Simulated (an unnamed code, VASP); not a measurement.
## TiZn3 in VASP and in the unnamed code

The input INCAR:

```
SYSTEM = TiZn3
ALGO = Normal
EDIFF = 1E-6
ENCUT = 520
ISIF = 2
ISMEAR = -1
LASPH = .True.
LCHARG = .False.
LREAL = .False.
LWAVE = .False.
NBANDS = 32
NELM = 60
PREC = Accurate
SIGMA = 0.05
```

Contents of KPOINTS:

```
k-points
0
Gamma
  9 9 9
  0 0 0
```

POSCAR

```
TiZn3
1.0
    3.9322000000     -0.0393220000     -0.0393220000
   -0.0393220000      3.9322000000     -0.0393220000
   -0.0393220000     -0.0393220000      3.9322000000
Ti Zn
1 3
Direct
    0.0000000000      0.0000000000      0.0000000000
    0.0000000000      0.5000000000      0.5000000000
    0.5000000000      0.0000000000      0.5000000000
    0.5000000000      0.5000000000      0.0000000000
```

Input for the unnamed code:

```yaml
crystal:
  lattice:
    - [3.9322, -0.039322, -0.039322]
    - [-0.039322, 3.9322, -0.039322]
    - [-0.039322, -0.039322, 3.9322]
  atoms:
    - { symbol: Ti, position: [0.0, 0.0, 0.0] }
    - { symbol: Zn, position: [0.0, 0.5, 0.5] }
    - { symbol: Zn, position: [0.5, 0.0, 0.5] }
    - { symbol: Zn, position: [0.5, 0.5, 0.0] }
kpoints:
  mp_grid: { grid: [9, 9, 9] }
  band_path:
    path:
      - [0.0, 0.0, 0.0]
      - [0.5, 0.0, 0.0]
      - [0.5, -0.5, 0.5]
      - [0.4804921086, -0.5195078914, 0.4804921086]
      - [0.4804921086, 0.4804921086, 0.4804921086]
      - [0.0, 0.0, 0.0]
      - [0.5, -0.5, 0.0]
    npoints: 5
scf:
  occupations: { method: fermi_dirac, width: 0.05 }
hamiltonian:
  xc: lda
  pseudopotentials: { kind: all_electron, lapw: { basis_error: 0.001 } }
output:
  forces: true
  stress: true
  eigenvalues: true
```

Change from the starting cell: equal xy, yz and zx shear strains of -2 %.

Alike in both runs: task single point; functional LDA; k mesh 9 × 9 × 9; occupations fermi-dirac, width 0.05 eV; no spin polarisation.

|  | VASP | unnamed code |
| --- | --- | --- |
| version | VASP 6.6.1 | unnamed code |
| potentials or method | VASP PAW LDA potentials, release 64 (Ti_sv, Zn), cutoff 520 eV | all-electron LAPW, scalar-relativistic |

```csv
,VASP,unnamed code,unnamed code less VASP
pressure (GPa),-9.3,-9.8,-0.48
"traceless stress, the component that is largest in VASP (GPa)",1.29,1.27,-0.019
```

LDA's correlation is that of Perdew and Zunger in VASP and of Perdew and Wang (1992) in the unnamed code. The unnamed code ran all-electron here, and VASP with PAW potentials.

How long it took:

- unnamed code: 63 s of wall time on 1 thread of an Arm Neoverse V2, started by `dft run input.yaml --threads 1 --pin off --max-ram 4096MiB --backend cpu --events-out ev --progress --plain --runs-dir out`.

Each time is that of a single run on a host shared with other jobs, which can slow it. A time includes anything else that the run computed. The unnamed code was a development build.
